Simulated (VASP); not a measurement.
## Na: single point with PBEsol

System: Na.

```
Na
1.0
     3.72417    0.00000    0.00000
    -1.86209    6.84548    0.00000
     0.00000    0.00000   14.00862
Na
8
Direct
  0.78224 0.56447 0.17846
  0.05073 0.10147 0.21231
  0.39322 0.78645 0.38154
  0.66172 0.32345 0.41538
  0.00421 0.00843 0.58462
  0.27271 0.54543 0.61846
  0.61520 0.23041 0.78769
  0.88370 0.76740 0.82154
```

```json
{
  "Program": "VASP 6.6.1",
  "Task": "single point",
  "Functional": "PBEsol",
  "Potentials or basis": "VASP PAW PBE potentials, release 64 (Na_pv)",
  "Cutoff": "520 eV",
  "k mesh": "10 × 5 × 1",
  "Occupations": "gaussian, width 0.1 eV",
  "Spin": "no spin polarisation",
  "Dipole correction": "yes",
  "Further INCAR settings": "ALGO = Fast; EDIFF = 1e-06; NBANDS = 38; ISYM = 0"
}
```

```yaml
Largest_force: 0.049 eV/Å
Band_gap_on_the_k_mesh: zero (bands 28 and 29 overlap by 2.59 eV)
```

Forces on the atoms (eV/Å):
```
Na   0.000  0.037 -0.031
Na   0.000 -0.032 -0.027
Na   0.000  0.005 -0.003
Na   0.000 -0.004 -0.019
Na   0.000  0.004  0.019
Na   0.000 -0.006  0.003
Na   0.000  0.032  0.027
Na   0.000 -0.037  0.031
```

Levels at points of the mesh, in eV from the Fermi level:
| k point | band 24 | band 25 | band 26 | band 27 | band 28 | band 29 | band 30 | band 31 | band 32 | band 33 |
| --- | --- | --- | --- | --- | --- | --- | --- | --- | --- | --- |
| (0.00, 0.00, 0.00) | -24.80 | -3.19 | -2.51 | -1.78 | 0.00 | 0.01 | 0.17 | 0.35 | 0.60 | 0.69 |
| (0.50, 0.00, 0.00) | -24.80 | -0.28 | -0.26 | 0.36 | 0.39 | 1.02 | 1.09 | 1.18 | 1.36 | 1.93 |

Run time: 5.8 min on 1 thread of Intel(R) Xeon(R) Platinum 8375C CPU @ 2.90GHz (Ice Lake), with other jobs on the host, peak memory 0.52 GiB.

Caveat: the k points lie up to 0.45 Å⁻¹ apart, too coarse for converged energies and pressures of a metal; the PAW data sets were made with another functional, which shifts forces and pressure a little.
